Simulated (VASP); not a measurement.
Here is a VASP 6.6.1 calculation.

The input POSCAR:

```
BiTe
1.0
    0.0000000000      3.1338393054      3.4472232359
    3.1338393054      0.0000000000      3.4472232359
    3.1338393054      3.1338393054      0.0000000000
Bi Te
1 1
Direct
    0.0000000000      0.0000000000      0.0000000000
    0.5000000000      0.5000000000      0.5000000000
```

File INCAR.step1:

```
SYSTEM = BiTe
PREC = Accurate
ENCUT = 520
ISMEAR = 0
SIGMA = 0.15
LREAL = .False.
LASPH = .True.
NELM = 100
NBANDS = 18
GGA = PE
ALGO = Normal
EDIFF = 1E-4
LWAVE = .True.
LCHARG = .False.
```

The input INCAR.step2:

```
SYSTEM = BiTe
PREC = Accurate
ENCUT = 520
EDIFF = 1E-7
ISMEAR = 0
SIGMA = 0.15
LREAL = .False.
LASPH = .True.
NELM = 100
ALGO = Normal
ISIF = 2
LWAVE = .False.
LCHARG = .False.
METAGGA = R2SCAN
LMIXTAU = .True.
NBANDS = 18
ISTART = 1
```

The input KPOINTS:

```
regular mesh
0
Gamma
  14 14 14
  0 0 0
```

Potentials or basis: VASP PAW PBE potentials, release 64 (Bi_d, Te).

The run is started by

```sh
$ cat potpaw_PBE.64/Bi_d/POTCAR potpaw_PBE.64/Te/POTCAR > POTCAR
$ cp INCAR.step1 INCAR
$ mpirun -np 1 vasp_std > vasp.out
$ cp INCAR.step2 INCAR
$ mpirun -np 1 vasp_std > vasp.out
```

(1) What does it give for the band gap on the k mesh?

(2) Predict the pressure.

Answers

(1) zero (an odd number of electrons rules out a gap without spin polarisation).

(2) 0.8 GPa.

Caveat: the stress differs along the axes, from -4 to 3 GPa; the PAW data sets were made with another functional, which shifts forces and pressure a little; spin-orbit coupling is left out, which moves the levels of the heavy elements; an odd number of electrons without spin polarisation forces a metal; a magnetic or distorted state may lie lower.

Timing: a run of the r2SCAN single point behind this (2 atoms in its input) needed 7.5 min of wall time on one MPI rank of Intel Xeon 6975P-C (Granite Rapids). The host was shared with other jobs, which can slow a run.
